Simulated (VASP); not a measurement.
AcSb, 2 atoms in the cell. Symmetry: F-43m, No. 216, cubic system. Conventional cell: a = 7.760 Å, b = 7.760 Å, c = 7.760 Å, α = 90.00°, β = 90.00°, γ = 90.00°. Within 4.4 Å of Ac (site symmetry -43m) lie 4 Sb at 3.36 Å. Sb (site symmetry -43m) has 4 Ac at 3.36 Å within 4.4 Å. 

| Property | Result |
| --- | --- |
| Program | VASP 6.6.1 |
| Task | single point |
| Functional | PBEsol |
| Potentials or basis | VASP PAW PBE potentials, release 64 (Ac, Sb) |
| Cutoff | 500 eV |
| k mesh | 4 × 4 × 4 |
| Occupations | gaussian, width 0.05 eV |
| Spin | no spin polarisation |
| Dipole correction | no |
| Further INCAR settings | ALGO = Normal; EDIFF = 1e-06; NBANDS = 15 |

Potentials or basis: VASP PAW PBE potentials, release 64 (Ac, Sb).

Launch:

```sh
$ cat potpaw_PBE.64/Ac/POTCAR potpaw_PBE.64/Sb/POTCAR > POTCAR
$ mpirun -np 1 vasp_std > vasp.out
```

Hardware: 1 thread of Intel(R) Xeon(R) Platinum 8259CL CPU @ 2.50GHz (Skylake/Cascade Lake) (shared host).

Task: How long does it take, and how much memory?

Result: It took 18 s on 1 thread of Intel(R) Xeon(R) Platinum 8259CL CPU @ 2.50GHz (Skylake/Cascade Lake), on a shared host, peak memory 0.24 GiB. Counts: scf iterations 14, k points 8.
